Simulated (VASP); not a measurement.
# Co (P6_3/mmc) in VASP: a series of runs, part 2 of 2

VASP 6.6.1.

## (5) Single point, r2SCAN

POSCAR

```
Co
1.0
    2.4271453599      0.0000000000      0.0000000000
   -1.2135726799      2.1019695403      0.0000000000
    0.0000000000      0.0000000000      3.9126468420
Co
2
Direct
    0.3333333333      0.6666666667      0.2500000000
    0.6666666667      0.3333333333      0.7500000000
```

INCAR.step1

```
PREC = Accurate ; ENCUT = 660
ISMEAR = -1 ; SIGMA = 0.1
LREAL = F ; LASPH = T
NELM = 120 ; NBANDS = 16
GGA = PE ; ALGO = Normal
EDIFF = 1E-5 ; LWAVE = T
LCHARG = F ; GGA_COMPAT = F
```

INCAR.step2

```
PREC = Accurate ; ENCUT = 660
EDIFF = 1E-6 ; ISMEAR = -1
SIGMA = 0.1 ; LREAL = F
LASPH = T ; NELM = 120
ALGO = Normal ; ISIF = 2
LWAVE = F ; LCHARG = T
METAGGA = R2SCAN ; LMIXTAU = T
LELF = T ; LVHAR = T
NBANDS = 16 ; ISTART = 1
GGA_COMPAT = F
```

KPOINTS

```
regular mesh
0
Gamma
  7 7 4
```

Potentials or basis: VASP PAW PBE potentials, release 64 (Co).

On the command line:

```sh
> cat potpaw_PBE.64/Co/POTCAR > POTCAR
> cp INCAR.step1 INCAR
> mpirun -np 1 vasp_std > vasp.out
> cp INCAR.step2 INCAR
> mpirun -np 1 vasp_std > vasp.out
```

OUTCAR:

```text
PREC = Accurate
   ENCUT = 660
   EDIFF = 1E-6
   ISMEAR = -1
   LREAL = F
   LASPH = T
   NELM = 120
   ISIF = 2
   METAGGA = R2SCAN
   ISTART = 1

 ion  position               nearest neighbor table
   1  0.333  0.667  0.250-   2 2.41   2 2.41   2 2.41   2 2.41   2 2.41   2 2.41
   2  0.667  0.333  0.750-   1 2.41   1 2.41   1 2.41   1 2.41   1 2.41   1 2.41

  LATTYP: Found a hexagonal cell.
 ALAT       =     2.4271453599
 C/A-ratio  =     1.6120364716

  Lattice vectors:

 A1 = (   2.4271453599,   0.0000000000,   0.0000000000)
 A2 = (  -1.2135726799,   2.1019695403,   0.0000000000)
 A3 = (   0.0000000000,   0.0000000000,   3.9126468420)

Analysis of symmetry for initial positions (statically):
=====================================================================
 Subroutine PRICEL returns:
 Original cell was already a primitive cell.

 Routine SETGRP: Setting up the symmetry group for a
 hexagonal supercell.

 Subroutine GETGRP returns: Found 24 space group operations
 (whereof 12 operations were pure point group operations)
 out of a pool of 24 trial point group operations.

The static configuration has the point symmetry D_3d.
 The point group associated with its full space group is D_6h.

Analysis of symmetry for dynamics (positions and initial velocities):
=====================================================================
 Subroutine PRICEL returns:
 Original cell was already a primitive cell.

 Routine SETGRP: Setting up the symmetry group for a
 hexagonal supercell.

 Subroutine GETGRP returns: Found 24 space group operations
 (whereof 12 operations were pure point group operations)
 out of a pool of 24 trial point group operations.

The dynamic configuration has the point symmetry D_3d.
 The point group associated with its full space group is D_6h.

 Subroutine INISYM returns: Found 24 space group operations
 (whereof 12 operations are pure point group operations),
 and found     1 'primitive' translations

----------------------------------------------------------------------------------------

                                     Primitive cell

  volume of cell :      19.9615

  direct lattice vectors                    reciprocal lattice vectors
     2.427145360  0.000000000  0.000000000     0.412006638  0.237872143  0.000000000
    -1.213572680  2.101969540  0.000000000     0.000000000  0.475744287  0.000000000
     0.000000000  0.000000000  3.912646842     0.000000000  0.000000000  0.255581462

  length of vectors
     2.427145360  2.427145360  3.912646842     0.475744287  0.475744287  0.255581462

  position of ions in fractional coordinates (direct lattice)
     0.333333333  0.666666667  0.250000000
     0.666666667  0.333333333  0.750000000

  ion indices of the primitive-cell ions
   primitive index   ion index
                 1           1
                 2           2

----------------------------------------------------------------------------------------

 KPOINTS: regular mesh

Automatic generation of k-mesh.
 Grid dimensions read from file:
 generate k-points for:    7    7    4

 Generating k-lattice:

  Cartesian coordinates                     Fractional coordinates (reciprocal lattice)
     0.058858091  0.033981735  0.000000000     0.142857143 -0.000000000  0.000000000
     0.000000000  0.067963470  0.000000000     0.000000000  0.142857143  0.000000000
     0.000000000  0.000000000  0.063895365     0.000000000  0.000000000  0.250000000

  Length of vectors
     0.067963470  0.067963470  0.063895365

  Shift w.r.t. Gamma in fractional coordinates (k-lattice)
     0.000000000  0.000000000  0.000000000

 Subroutine IBZKPT returns following result:
 ===========================================

 Found     24 irreducible k-points:

 Following reciprocal coordinates:
            Coordinates               Weight
  0.000000  0.000000  0.000000      1.000000
  0.142857 -0.000000  0.000000      6.000000
  0.285714 -0.000000  0.000000      6.000000
  0.428571 -0.000000  0.000000      6.000000
  0.142857  0.142857  0.000000      6.000000
  0.285714  0.142857  0.000000     12.000000
[... 16 lines left out ...]
  0.428571  0.142857  0.500000      6.000000
  0.285714  0.285714  0.500000      6.000000
   k-points           NKPTS =     24   k-points in BZ     NKDIM =     24   number of bands    NBANDS=     16
   number of dos      NEDOS =    301   number of ions     NIONS =      2
   total plane-waves  NPLWV =  14400
   dimension x,y,z NGX =    20 NGY =   20 NGZ =   36
   dimension x,y,z NGXF=    40 NGYF=   40 NGZF=   72
   ions per type =               2
   NGX,Y,Z   is equivalent  to a cutoff of  13.70, 13.70, 15.30 a.u.
   NGXF,Y,Z  is equivalent  to a cutoff of  27.40, 27.40, 30.59 a.u.
 SYSTEM =  unknown system
   PREC   = accura    normal or accurate (medium, high low for compatibility)
   ISTART =      1    job   : 0-new  1-cont  2-samecut
   ICHARG =      0    charge: 1-file 2-atom 10-const
   ISPIN  =      1    spin polarized calculation?
   LNONCOLLINEAR =      F non collinear calculations
   LSORBIT =      F    spin-orbit coupling
   LASPH  =      T    aspherical Exc in radial PAW
   ENCUT  =  660.0 eV  48.51 Ry    6.96 a.u.   5.08  5.08  8.20*2*pi/ulx,y,z
   NELM   =    120;   NELMIN=  2; NELMDL=  0     # of ELM steps
   EDIFF  = 0.1E-05   stopping-criterion for ELM
   LREAL  =      F    real-space projection
   EDIFFG = 0.1E-04   stopping-criterion for IOM
   NSW    =      0    number of steps for IOM
   IBRION =     -1    ionic relax: 0-MD 1-quasi-New 2-CG
   NFREE  =      0    steps in history (QN), initial steepest desc. (CG)
   ISIF   =      2    stress and relaxation
   ISYM   =      2    0-nonsym 1-usesym 2-fastsym
   POTIM  = 0.5000    time-step for ionic-motion
   TEBEG  =    0.0;   TEEND  =   0.0 temperature during run
   PSTRESS=    0.0 pullay stress
   NELECT =      18.0000    total number of electrons
   NUPDOWN=      -1.0000    fix difference up-down
   EMIN   =  10.00;   EMAX   =-10.00  energy-range for DOS
   EFERMI =   0.00;   METHOD = LEGACY
   ISMEAR =    -1;   SIGMA  =   0.10  broadening in eV -4-tet -1-fermi 0-gaus
   EFERMI_NEDOS =   21; number of points for ismear=-14 and -15
   IALGO  =     38    algorithm
   IMIX   =      4    mixing-type and parameters
     AMIX     =   0.40;   BMIX     =  1.00
     AMIX_MAG =   1.60;   BMIX_MAG =  1.00
  volume/ion in A,a.u.               =       9.98        67.35
  Fermi-wavevector in a.u.,A,eV,Ry     =   1.581617  2.988823 34.035150  2.501513
  Thomas-Fermi vector in A             =   2.681665
   LORBIT       =      0    0 simple, 1 ext, 2 COOP (PROOUT), +10 PAW based schemes
   METAGGA = R2SCAN    functional components
   LHFCALC =     F    Hartree Fock is set to
   AEXX    =    0.0000 exact exchange contribution
   IVDW    =     0    specifies the selected vdW correction
   LEPSILON=     F    determine dielectric tensor
   LRPA    =     F    only Hartree local field effects (RPA)
 non-spin polarized calculation
  energy-cutoff  :      660.00
  volume of cell :       19.96
 maximum number of plane-waves:       786
   NGX = 11   NGY = 11   NGZ = 17

 number of electron      18.0000007 magnetization

 Free energy of the ion-electron system (eV)
  ---------------------------------------------------
  ext. energy  EPLUGINS =         0.00000000
  ---------------------------------------------------
  free energy    TOTEN  =       -25.52330037 eV

  energy without entropy =      -25.38178636  energy(sigma->0) =      -25.45254336

 E-fermi :  11.2525     XC(G=0): -15.1909

 val. band max:       11.1399937591   @ k =   0.2857   0.2857   0.2500
 cond. band min:      11.2651255649   @ k =   0.1429  -0.0000   0.5000
 fundamental gap:      0.1251318059
 Fermi energy:        11.2524521189

 k-point     1 :       0.0000    0.0000    0.0000
  band No.  band energies     occupation
      1       1.4553      2.00000
      2       5.9833      2.00000
      3       9.2116      2.00000
      4       9.2116      2.00000
      5       9.2253      2.00000
      6       9.6057      2.00000
[... 8 lines left out ...]
     15      38.4369      0.00000
     16      38.6994      0.00000
[... 419 lines left out ...]
 k-point    24 :       0.2857    0.2857    0.5000
  band No.  band energies     occupation
      1       7.1351      2.00000
      2       7.1351      2.00000
      3       8.0481      2.00000
      4       8.0481      2.00000
      5       8.5948      2.00000
      6       8.5948      2.00000
[... 8 lines left out ...]
     15      23.3468      0.00000
     16      23.3468      0.00000

------------------------ aborting loop because EDIFF is reached ----------------------------------------

  FORCE on cell =-STRESS in cart. coord.  units (eV):
  Direction    XX          YY          ZZ          XY          YZ          ZX
  --------------------------------------------------------------------------------------
  -------------------------------------------------------------------------------------
  Total       -0.2308714     -0.2308714      0.2135722     -0.0000000      0.0000000      0.0000000
  in kB      -18.5305279    -18.5305279     17.1420345     -0.0000000      0.0000000      0.0000000
  external PRESSURE =      -6.6396738 kB  Pullay stress =       0.0000000 kB

 VOLUME and BASIS-vectors are now :
 -----------------------------------------------------------------------------
  energy-cutoff  :      660.00
  volume of cell :       19.96
      direct lattice vectors                 reciprocal lattice vectors
     2.427145360  0.000000000  0.000000000     0.412006638  0.237872143  0.000000000
    -1.213572680  2.101969540  0.000000000     0.000000000  0.475744287  0.000000000
     0.000000000  0.000000000  3.912646842     0.000000000  0.000000000  0.255581462

 POSITION                                       TOTAL-FORCE (eV/Angst)
 -----------------------------------------------------------------------------------
     -0.00000      1.40131      0.97816         0.000000     -0.000000      0.000000
      1.21357      0.70066      2.93449        -0.000000      0.000000      0.000000
 -----------------------------------------------------------------------------------
    total drift:                                0.000000     -0.000000     -0.000000

  FREE ENERGIE OF THE ION-ELECTRON SYSTEM (eV)
  ---------------------------------------------------
  free  energy   TOTEN  =       -25.5233003670 eV

  energy  without entropy=      -25.3817863551  energy(sigma->0) =      -25.45254336
```

OUTCAR.step1:

```text
PREC = Accurate
   ENCUT = 660
   ISMEAR = -1
   LREAL = F
   LASPH = T
   NELM = 120
[... 674 lines left out ...]
 -----------------------------------------------------------------------------------
     -0.00000      1.40131      0.97816        -0.000000      0.000000      0.000000
      1.21357      0.70066      2.93449         0.000000     -0.000000      0.000000
 -----------------------------------------------------------------------------------
    total drift:                                0.000000     -0.000000     -0.000000

  FREE ENERGIE OF THE ION-ELECTRON SYSTEM (eV)
  ---------------------------------------------------
  free  energy   TOTEN  =       -13.7359154008 eV

  energy  without entropy=      -13.5901282756  energy(sigma->0) =      -13.66302184
```

OSZICAR.step1:

```text
N       E                     dE             d eps       ncg     rms          rms(c)
DAV:   1     0.834863013136E+02    0.83486E+02   -0.97764E+03   816   0.185E+03
DAV:   2    -0.137005731830E+02   -0.97187E+02   -0.89470E+02   768   0.260E+02
DAV:   3    -0.162174454742E+02   -0.25169E+01   -0.24652E+01   952   0.567E+01
DAV:   4    -0.162575475973E+02   -0.40102E-01   -0.40091E-01  1096   0.551E+00
DAV:   5    -0.162578863853E+02   -0.33879E-03   -0.33877E-03   976   0.466E-01    0.154E+01
DAV:   6    -0.141053339054E+02    0.21526E+01   -0.10304E+01   840   0.698E+01    0.457E+00
DAV:   7    -0.137806638871E+02    0.32467E+00   -0.13286E+00   872   0.236E+01    0.210E+00
DAV:   8    -0.137415267897E+02    0.39137E-01   -0.20600E-02  1240   0.276E+00    0.645E-01
DAV:   9    -0.137359094836E+02    0.56173E-02   -0.11904E-03  1048   0.392E-01    0.523E-02
DAV:  10    -0.137359154008E+02   -0.59172E-05   -0.74297E-05   952   0.103E-01
   1 F= -.13735915E+02 E0= -.13663022E+02  d E =-.145787E+00
```

Wall time 1.8 min (1 thread of Intel Xeon 8481C, shared host); peak memory 0.15 GiB.

Results:

| Quantity | Value |
| --- | --- |
| Free energy | -25.5233 eV |
| Pressure | -0.7 GPa |
| Band gap on the k mesh | zero (bands 9 and 10 overlap by 1.62 eV) |

Caveat: the k points lie up to 0.43 Å⁻¹ apart, too coarse for converged energies and pressures of a metal; the PAW data sets were made with another functional, which shifts forces and pressure a little; the run has no spin polarisation. Spin polarisation is off, so any magnetic state and its effect on volume and gap are missing.

## (6) Overview

```tsv
k mesh	smearing	gap on the mesh (eV)	pressure (GPa)
15 × 15 × 8	fermi-dirac 0.3 eV	none	4.8
2 × 2 × 2	fermi-dirac 0.1 eV	none	15.8
5 × 5 × 3	fermi-dirac 0.1 eV	none	1.3
7 × 7 × 4	fermi-dirac 0.1 eV	none	-0.7
```

Alike in all rows: task single point; level r2SCAN; potentials or basis VASP PAW PBE potentials, release 64 (Co); no spin polarisation; cell as given; cutoff (eV) 660.

Caveats: some runs use coarse meshes; the PAW data sets were made with another functional, which shifts forces and pressure a little; the run has no spin polarisation; the cell stands under pressure (at least some runs); so wide a smearing shifts energies and pressures (at least some runs).

Absolute energies hang on the potentials; compare differences alone.

The gap in the log of VASP goes by the Fermi energy; the results here count the filled bands.